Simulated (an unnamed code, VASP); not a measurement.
## MoS2 in VASP and in the unnamed code

```
S Mo
1.0
     3.12007    0.00000    0.00000
    -1.56004    2.70206    0.00000
     0.00000    0.00000   24.87408
S Mo
2 1
Direct
  0.66667 0.33333 0.55413
  0.66667 0.33333 0.68320
  0.33333 0.66667 0.62156
```

Alike in both runs: task single point; functional LDA; k mesh 12 × 12 × 1; occupations gaussian, width 0.04 eV; no spin polarisation.

|  | VASP | unnamed code |
| --- | --- | --- |
| version | VASP 6.6.1 | unnamed code |
| potentials or method | VASP PAW LDA potentials, release 64 (S, Mo_sv), cutoff 400 eV | scalar-relativistic, plane waves, PAW |
| valence electrons in the cell | 26 | 26 |

```tsv
	VASP	unnamed code	unnamed code less VASP
gap on the k mesh at the Fermi level (eV)	1.70	1.70	-0.003
least direct gap on the mesh (eV)	1.95	1.95	-0.006
rms of the force components (eV/Å)	0.925	0.927	+0.0025
```

LDA's correlation is that of Perdew and Zunger in VASP and of Perdew and Wang (1992) in the unnamed code. The unnamed code's warnings: xc potential rough in thin density.

Time and hardware:

- unnamed code: 1.8 s of wall time on 4 threads of an Intel Xeon 6975P-C (Granite Rapids), started by `dft run input.yaml --threads 4 --pin off --max-ram 10240MiB --backend cpu --events-out ev --progress --plain --runs-dir out`.

Each run was timed once on a shared host, so it is rough. A time includes anything else that the run computed. The unnamed code was a development build. These times show the scale of the cost.
